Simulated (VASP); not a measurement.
**TiO2: single point with r2SCAN**

Crystal: TiO2.

```
CELL_PARAMETERS angstrom
3.77771 0.00000 0.00000
0.00000 3.77771 0.00000
0.00000 0.00000 9.87155
ATOMIC_POSITIONS crystal
Ti 0.00000 0.50000 0.75000
Ti 0.50000 0.50000 0.00000
Ti 0.50000 0.00000 0.25000
Ti 0.00000 0.00000 0.50000
O 0.00000 0.50000 0.95393
O 0.50000 0.50000 0.79607
O 0.50000 0.00000 0.04607
O 0.00000 0.00000 0.70393
O 0.50000 0.00000 0.45393
O 0.00000 0.00000 0.29607
O 0.00000 0.50000 0.54607
O 0.50000 0.50000 0.20393
```

This cell differs from its parent crystal: strain along c alone, the other axes held: +3.0 %, then relaxed in part.

* Program: VASP 6.6.1
* Task: single point
* Functional: r2SCAN
* Potentials or basis: VASP PAW PBE potentials, release 64 (Ti_sv, O)
* Cutoff: 520 eV
* k mesh: 6 × 6 × 4
* Occupations: gaussian, width 0.02 eV
* Spin: no spin polarisation

```json
{
  "Pressure": "-3.8 GPa",
  "Largest force": "0.022 eV/Å",
  "Band gap on the k mesh": "2.68 eV"
}
```

Forces on the atoms (eV/Å):
```
Ti   0.000  0.000  0.000
Ti   0.000  0.000  0.000
Ti   0.000  0.000  0.000
Ti   0.000  0.000  0.000
O    0.000  0.000  0.022
O    0.000  0.000 -0.022
O    0.000  0.000 -0.022
O    0.000  0.000  0.022
O    0.000  0.000  0.022
O    0.000  0.000 -0.022
O    0.000  0.000 -0.022
O    0.000  0.000  0.022
```

Stress tensor (GPa, compression positive):
```
-3.13  0.00  0.00
 0.00 -3.13  0.00
 0.00  0.00 -5.15
```

Levels at points of the mesh, in eV from the valence-band top:
| k point | band 46 | band 47 | band 48 | band 49 | band 50 | band 51 |
| --- | --- | --- | --- | --- | --- | --- |
| (0.00, 0.00, 0.00) | -0.31 | 0.00 | 0.00 | 2.68 | 2.98 | 2.98 |
| (0.50, 0.00, 0.00) | -0.78 | -0.72 | -0.72 | 3.90 | 3.90 | 3.90 |
| (0.50, 0.50, 0.00) | -0.01 | -0.01 | -0.01 | 3.66 | 3.66 | 3.66 |
| (0.00, 0.00, 0.50) | -0.12 | -0.12 | -0.12 | 2.77 | 2.77 | 3.20 |
| (0.50, 0.00, 0.50) | -0.77 | -0.61 | -0.61 | 3.76 | 3.76 | 3.94 |
| (0.50, 0.50, 0.50) | -0.19 | -0.19 | -0.19 | 3.88 | 3.88 | 3.88 |

Wall time 18 min on 1 thread of Intel(R) Xeon(R) Platinum 8488C (Sapphire Rapids), on a shared host, peak memory 0.36 GiB.

Caveat: the cell differs from its parent crystal (strain along c alone, the other axes held: +3.0 %, then relaxed in part); the cell stands under tension; the PAW data sets were made with another functional, which shifts forces and pressure a little. A k mesh can miss the band edges.
